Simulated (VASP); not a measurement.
Runs of VASP 6.6.1 on Cu. The structure is that of space group Fm-3m (No. 225), or close to it. The cells are those of the table. 

```csv
task,level,cell,cutoff (eV),gap on the mesh (eV),pressure (GPa),relaxed volume (Å³/atom)
single point,PBE+D4,"a = 2.527 Å, angles 60.0°, 1 atom",600,none,(a),-
relaxation of cell and atoms,r2SCAN+D4,"relaxed from a = 2.556 Å, angles 60.0°, 1 atom",660,none,0.0,11.33
single point,r2SCAN,"a = 2.530 Å, angles 60.0°, 1 atom",660,none,0.4,-
relaxation of cell and atoms,PBE+D4,"relaxed from a = 2.556 Å, angles 60.0°, 1 atom",600,none,0.0,11.45
relaxation of cell and atoms,r2SCAN,"relaxed from a = 2.556 Å, angles 60.0°, 1 atom",660,none,0.0,11.49
single point,r2SCAN+D4,"a = 2.518 Å, angles 60.0°, 1 atom",660,none,0.4,-
```

Alike in all rows: potentials or basis VASP PAW PBE potentials, release 64 (Cu); no spin polarisation; k mesh 14 × 14 × 14; smearing methfessel-paxton 0.1 eV.

Q: Fill in the values left out.

A: (a) 0.6.

Caveats: the PAW data sets were made with another functional, which shifts forces and pressure a little (at least some runs).

A gap of «none» marks levels without a gap at the run's occupations.

Wall time of the runs: PBE+D4 single point, 19 s; PBE+D4 cell relaxation, 46 s; r2SCAN+D4 single point, 98 s; r2SCAN single point, 99 s; r2SCAN cell relaxation, 3.6 min; r2SCAN+D4 cell relaxation, 4 min. They ran on one MPI rank of Intel Xeon 8259CL. The times give a sense of scale, and aren't a controlled comparison. The hosts were shared with other jobs.
